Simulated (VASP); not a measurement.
Wanted: the native input for a VASP 6.6.1 run.

| Item | Value |
| --- | --- |
| Task | single point |
| Functional | PBE |
| Potentials or basis | VASP PAW PBE potentials, release 64 (Cs_sv, Br) |
| Cutoff | 500 eV |
| k mesh | 4 × 4 × 4 |
| Occupations | gaussian, width 0.01 eV |
| Spin | no spin polarisation |
| Dipole correction | no |
| Further INCAR settings | ALGO = Normal; EDIFF = 1e-06; NBANDS = 15 |

The structure of CsBr lies in POSCAR:

```
CsBr
1.0
    0.0000000000      3.5106831150      3.6929397498
    3.5106831150      0.0000000000      3.6929397498
    3.5106831150      3.5106831150      0.0000000000
Cs Br
1 1
Direct
    0.0000000000      0.0000000000      0.0000000000
    0.5000000000      0.5000000000      0.5000000000
```

This cell differs from its parent crystal: epitaxial xy strain -4.0%.

The input as run:

INCAR

```
SYSTEM = CsBr
PREC = Accurate
ENCUT = 500
EDIFF = 1E-6
ISMEAR = 0
SIGMA = 0.01
LREAL = .FALSE.
LASPH = .TRUE.
NELM = 120
ALGO = Normal
ISIF = 2
LWAVE = .FALSE.
LCHARG = .FALSE.
GGA = PE
NBANDS = 15
GGA_COMPAT = .FALSE.
```

KPOINTS

```
Automatic mesh
0
G
  4 4 4
  0 0 0
```

Potentials or basis: VASP PAW PBE potentials, release 64 (Cs_sv, Br).

Run with:

```sh
$ cat potpaw_PBE.64/Cs_sv/POTCAR potpaw_PBE.64/Br/POTCAR > POTCAR
$ mpirun -np 1 vasp_std > vasp.out
```

Results of the run:

The pressure is 1.5 GPa and the band gap on the k mesh is 4.47 eV (least direct gap 4.47 eV).

Caveat: the cell differs from its parent crystal (epitaxial xy strain -4.0%); the structure was generated, so it needn't be the stable form of CsBr; spin-orbit coupling is left out, which moves the levels of the heavy elements.

Wall time 34 s on 1 thread of Intel Xeon 8259CL (shared host), peak memory 0.23 GiB.
